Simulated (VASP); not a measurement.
# B2Pb (P4/nmm) in VASP: single point with PBE

Aim: the single point of B2Pb with PBE.

All numbers are computed with VASP 6.6.1; they aren't measurements. Logs are shortened: lines on timing, memory, paths and dates and some standing lists are left out, and cuts for length are marked.

## Step 1: The cell of the first run

It takes space group P4/nmm (No. 129, tetragonal). The conventional cell has a = 3.759 Å, b = 3.759 Å, c = 5.735 Å, α = 90.00°, β = 90.00°, γ = 90.00°. B (site symmetry -4m2) has 8 B at 2.44 to 2.66 Å and 4 Pb at 2.55 Å within 3.2 Å. Within 3.3 Å of B (site symmetry 4mm) lie 4 B at 2.44 Å and 6 Pb at 2.47 to 3.27 Å. Pb (site symmetry 4mm) has 10 B at 2.47 to 3.27 Å within 3.3 Å.

## Step 2: Single point, PBE

File INCAR:

```
SYSTEM = B2Pb
PREC = Accurate ; ENCUT = 500
EDIFF = 1E-6 ; ISMEAR = 0
SIGMA = 0.1 ; LREAL = .False.
LASPH = .True. ; NELM = 120
ALGO = Normal ; ISIF = 2
LWAVE = .False. ; LCHARG = .False.
GGA = PE ; NBANDS = 29
GGA_COMPAT = .False.
```

File KPOINTS:

```
Automatic mesh
0
Gamma
  6 6 4
  0 0 0
```

File POSCAR:

```
B2Pb
1.0
    3.7588371254      0.0000000000      0.0000000000
    0.0000000000      3.7588371254      0.0000000000
    0.0000000000      0.0000000000      5.7352397121
B Pb
4 2
Direct
    0.0000000000      0.0000000000      0.0000000000
    0.5000000000      0.5000000000      0.0000000000
    0.0000000000      0.5000000000      0.2700000000
    0.5000000000      0.0000000000      0.7300000000
    0.0000000000      0.5000000000      0.7000000000
    0.5000000000      0.0000000000      0.3000000000
```

Potentials or basis: VASP PAW PBE potentials, release 64 (B, Pb_d).

Command:

```
cat potpaw_PBE.64/B/POTCAR potpaw_PBE.64/Pb_d/POTCAR > POTCAR
mpirun -np 1 vasp_std > vasp.out
```

OUTCAR:

```text
SYSTEM = B2Pb
   PREC = Accurate
   ENCUT = 500
   EDIFF = 1E-6
   ISMEAR = 0
   LREAL = .False.
   LASPH = .True.
   NELM = 120
   ISIF = 2
   GGA = PE

 ion  position               nearest neighbor table
   1  0.000  0.000  0.000-   5 2.55   6 2.55   5 2.55   6 2.55
   2  0.500  0.500  0.000-   5 2.55   6 2.55   6 2.55   5 2.55
   3  0.000  0.500  0.270-   5 2.47   6 2.66   6 2.66   6 2.66   6 2.66
   4  0.500  0.000  0.730-   6 2.47   5 2.66   5 2.66   5 2.66   5 2.66
   5  0.000  0.500  0.700-   3 2.47   2 2.55   1 2.55   1 2.55   2 2.55   4 2.66   4 2.66   4 2.66
                             4 2.66   6 3.51   6 3.51   6 3.51   6 3.51
   6  0.500  0.000  0.300-   4 2.47   2 2.55   1 2.55   2 2.55   1 2.55   3 2.66   3 2.66   3 2.66
                             3 2.66   5 3.51   5 3.51   5 3.51   5 3.51

  LATTYP: Found a simple tetragonal cell.
 ALAT       =     3.7588371254
 C/A-ratio  =     1.5258016032

  Lattice vectors:

 A1 = (   3.7588371254,   0.0000000000,   0.0000000000)
 A2 = (   0.0000000000,   3.7588371254,   0.0000000000)
 A3 = (   0.0000000000,   0.0000000000,   5.7352397121)

Analysis of symmetry for initial positions (statically):
=====================================================================
 Subroutine PRICEL returns:
 Original cell was already a primitive cell.

 Routine SETGRP: Setting up the symmetry group for a
 simple tetragonal supercell.

 Subroutine GETGRP returns: Found 16 space group operations
 (whereof  8 operations were pure point group operations)
 out of a pool of 16 trial point group operations.

The static configuration has the point symmetry D_2d.
 The point group associated with its full space group is D_4h.

Analysis of symmetry for dynamics (positions and initial velocities):
=====================================================================
 Subroutine PRICEL returns:
 Original cell was already a primitive cell.

 Routine SETGRP: Setting up the symmetry group for a
 simple tetragonal supercell.

 Subroutine GETGRP returns: Found 16 space group operations
 (whereof  8 operations were pure point group operations)
 out of a pool of 16 trial point group operations.

The dynamic configuration has the point symmetry D_2d.
 The point group associated with its full space group is D_4h.

 Subroutine INISYM returns: Found 16 space group operations
[... 104 lines left out ...]
   NELM   =    120;   NELMIN=  2; NELMDL= -5     # of ELM steps
   EDIFF  = 0.1E-05   stopping-criterion for ELM
   LREAL  =      F    real-space projection
   EDIFFG = 0.1E-04   stopping-criterion for IOM
   NSW    =      0    number of steps for IOM
   IBRION =     -1    ionic relax: 0-MD 1-quasi-New 2-CG
   NFREE  =      0    steps in history (QN), initial steepest desc. (CG)
   ISIF   =      2    stress and relaxation
   ISYM   =      2    0-nonsym 1-usesym 2-fastsym
   POTIM  = 0.5000    time-step for ionic-motion
   TEBEG  =    0.0;   TEEND  =   0.0 temperature during run
   PSTRESS=    0.0 pullay stress
   NELECT =      40.0000    total number of electrons
   NUPDOWN=      -1.0000    fix difference up-down
   EMIN   =  10.00;   EMAX   =-10.00  energy-range for DOS
   EFERMI =   0.00;   METHOD = LEGACY
   ISMEAR =     0;   SIGMA  =   0.10  broadening in eV -4-tet -1-fermi 0-gaus
   EFERMI_NEDOS =   21; number of points for ismear=-14 and -15
   IALGO  =     38    algorithm
   IMIX   =      4    mixing-type and parameters
     AMIX     =   0.40;   BMIX     =  1.00
     AMIX_MAG =   1.60;   BMIX_MAG =  1.00
  volume/ion in A,a.u.               =      13.51        91.14
  Fermi-wavevector in a.u.,A,eV,Ry     =   1.293824  2.444973 22.775898  1.673981
  Thomas-Fermi vector in A             =   2.425446
   LORBIT       =      0    0 simple, 1 ext, 2 COOP (PROOUT), +10 PAW based schemes
   GGA     = PE    functional components
   LHFCALC =     F    Hartree Fock is set to
   AEXX    =    0.0000 exact exchange contribution
   IVDW    =     0    specifies the selected vdW correction
   LEPSILON=     F    determine dielectric tensor
   LRPA    =     F    only Hartree local field effects (RPA)
 non-spin polarized calculation
 Gauss-broadening in eV      SIGMA  =   0.10
  energy-cutoff  :      500.00
  volume of cell :       81.03
 maximum number of plane-waves:      2070
 NGX is ok and might be reduce to    28

 number of electron      40.0000012 magnetization

 Free energy of the ion-electron system (eV)
  ---------------------------------------------------
  ext. energy  EPLUGINS =         0.00000000
  ---------------------------------------------------
  free energy    TOTEN  =       -21.92891976 eV

  energy without entropy =      -21.91155170  energy(sigma->0) =      -21.92023573

 E-fermi :   8.5273     XC(G=0): -11.4856

 val. band max:        8.4840361485   @ k =   0.1667   0.1667   0.5000
 cond. band min:       8.5476277030   @ k =   0.3333   0.1667   0.2500
 fundamental gap:      0.0635915545
 Fermi energy:         8.5273321417

 k-point     1 :       0.0000    0.0000    0.0000
  band No.  band energies     occupation
      1      -8.8026      2.00000
      2      -8.7590      2.00000
      3      -8.6666      2.00000
      4      -8.6666      2.00000
      5      -8.6444      2.00000
      6      -8.5608      2.00000
[... 757 lines left out ...]
     28      13.9530      0.00000
     29      14.9777      0.00000

 [... further k-points ...]

------------------------ aborting loop because EDIFF is reached ----------------------------------------

  FORCE on cell =-STRESS in cart. coord.  units (eV):
  Direction    XX          YY          ZZ          XY          YZ          ZX
  --------------------------------------------------------------------------------------
  -------------------------------------------------------------------------------------
  Total        5.2466987      5.2466987      6.4249442      0.0000000      0.0000000      0.0000000
  in kB      103.7380586    103.7380586    127.0344036      0.0000000      0.0000000      0.0000000
  external PRESSURE =     111.5035070 kB  Pullay stress =       0.0000000 kB

 VOLUME and BASIS-vectors are now :
 -----------------------------------------------------------------------------
  energy-cutoff  :      500.00
  volume of cell :       81.03
      direct lattice vectors                 reciprocal lattice vectors
     3.758837125  0.000000000  0.000000000     0.266039726  0.000000000  0.000000000
     0.000000000  3.758837125  0.000000000     0.000000000  0.266039726  0.000000000
     0.000000000  0.000000000  5.735239712     0.000000000  0.000000000  0.174360628

 POSITION                                       TOTAL-FORCE (eV/Angst)
 -----------------------------------------------------------------------------------
      0.00000      0.00000      0.00000         0.000000     -0.000000     -0.000000
      1.87942      1.87942      0.00000         0.000000      0.000000     -0.000000
      0.00000      1.87942      1.54851        -0.000000      0.000000     -2.688901
      1.87942      0.00000      4.18672        -0.000000      0.000000      2.688901
      0.00000      1.87942      4.01467         0.000000      0.000000     -1.024399
      1.87942      0.00000      1.72057        -0.000000      0.000000      1.024399
 -----------------------------------------------------------------------------------
    total drift:                                0.000000      0.000000     -0.000000

  FREE ENERGIE OF THE ION-ELECTRON SYSTEM (eV)
  ---------------------------------------------------
  free  energy   TOTEN  =       -21.9289197602 eV

  energy  without entropy=      -21.9115516951  energy(sigma->0) =      -21.92023573
```

Wall time 61 s (1 thread of Intel Xeon (Emerald Rapids), shared host); peak memory 0.2 GiB.

Results:

- Free energy: -21.9289 eV
- Pressure: 11.2 GPa
- Largest force: 2.689 eV/Å
- Band gap on the k mesh: zero (bands 20 and 21 overlap by 2.68 eV)

Forces in eV/Å, atoms in the order of the input:
```
B    0.000  0.000  0.000
B    0.000  0.000  0.000
B    0.000  0.000 -2.689
B    0.000  0.000  2.689
Pb   0.000  0.000 -1.024
Pb   0.000  0.000  1.024
```

Levels at points of the mesh, in eV from the Fermi level:
| k point | band 17 | band 18 | band 19 | band 20 | band 21 | band 22 | band 23 | band 24 |
| --- | --- | --- | --- | --- | --- | --- | --- | --- |
| (0.00, 0.00, 0.00) | -2.79 | -0.57 | -0.57 | -0.27 | -0.11 | 1.00 | 1.75 | 1.75 |
| (0.50, 0.00, 0.00) | -1.69 | -1.69 | -0.74 | -0.74 | 1.84 | 1.84 | 2.69 | 2.69 |
| (0.50, 0.50, 0.00) | -4.66 | -4.66 | -4.37 | -4.37 | -1.30 | -1.30 | 5.04 | 5.04 |
| (0.00, 0.00, 0.50) | -2.83 | -2.78 | -2.29 | -2.18 | -2.18 | 0.88 | 2.93 | 2.93 |
| (0.50, 0.00, 0.50) | -1.62 | -1.62 | -1.27 | -1.27 | 0.12 | 0.12 | 1.04 | 1.04 |
| (0.50, 0.50, 0.50) | -6.17 | -6.17 | 0.25 | 0.25 | 1.17 | 1.17 | 1.20 | 1.20 |

Caveat: the cell stands under pressure; spin-orbit coupling is left out, which moves the levels of the heavy elements; forces of over 1 eV/Å act on the atoms, so gaps and moduli don't describe the material at rest.

The gap in the log of VASP goes by the Fermi energy; the results here count the filled bands.